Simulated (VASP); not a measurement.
Write the native input for VASP 6.6.1 that does the following.

```
Task                   : relaxation of cell and atoms
Functional             : PBEsol
Potentials or basis    : VASP PAW PBE potentials, release 64 (W_sv, Ge_d)
Cutoff                 : 500 eV
k mesh                 : 14 × 14 × 14
Occupations            : gaussian, width 0.05 eV
Spin                   : no spin polarisation
Dipole correction      : no
Further INCAR settings : ALGO = Normal; EDIFF = 1e-07; IBRION = 2; EDIFFG = -0.02; NSW = 50; ISIF = 3
```

The structure of GeW lies in POSCAR:

```
GeW
1.0
    0.0000000000      2.6000000000      2.6000000000
    2.6000000000      0.0000000000      2.6000000000
    2.6000000000      2.6000000000      0.0000000000
W Ge
1 1
Direct
    0.0000000000      0.0000000000      0.0000000000
    0.5000000000      0.5000000000      0.5000000000
```

One way to write it, as run:

INCAR

```
PREC = Accurate
ENCUT = 500
EDIFF = 1E-7
ISMEAR = 0
SIGMA = 0.05
LREAL = F
LASPH = T
NELM = 120
ALGO = Normal
ISIF = 3
LWAVE = F
LCHARG = F
GGA = PS
IBRION = 2
NSW = 50
EDIFFG = -0.02
GGA_COMPAT = F
NELMIN = 4
```

KPOINTS

```
Automatic mesh
0
Gamma
  14 14 14
```

Potentials or basis: VASP PAW PBE potentials, release 64 (W_sv, Ge_d).

Launch:

```console
$ cat potpaw_PBE.64/W_sv/POTCAR potpaw_PBE.64/Ge_d/POTCAR > POTCAR
$ mpirun -np 1 vasp_std > vasp.out
```

Results of the run:

- Relaxed volume: 16.59 Å³/atom
- Relaxed cell: a = 3.607 Å, b = 3.607 Å, c = 3.607 Å, α = 60.00°, β = 60.00°, γ = 60.00°
- Space group after relaxing (to 0.1 Å): Fm-3m (No. 225)
- Energy gained by relaxing: 31.5 meV/atom
- Ionic steps: 4
- Pressure after relaxing: -0.1 GPa
- Band gap on the k mesh: zero (bands 14 and 15 overlap by 2.03 eV)

Caveat: the PAW data sets were made with another functional, which shifts forces and pressure a little; spin-orbit coupling is left out, which moves the levels of the heavy elements.

Run time: 2.8 min on 1 thread of Intel(R) Xeon(R) Processor (Emerald Rapids) (shared host), peak memory 0.22 GiB.
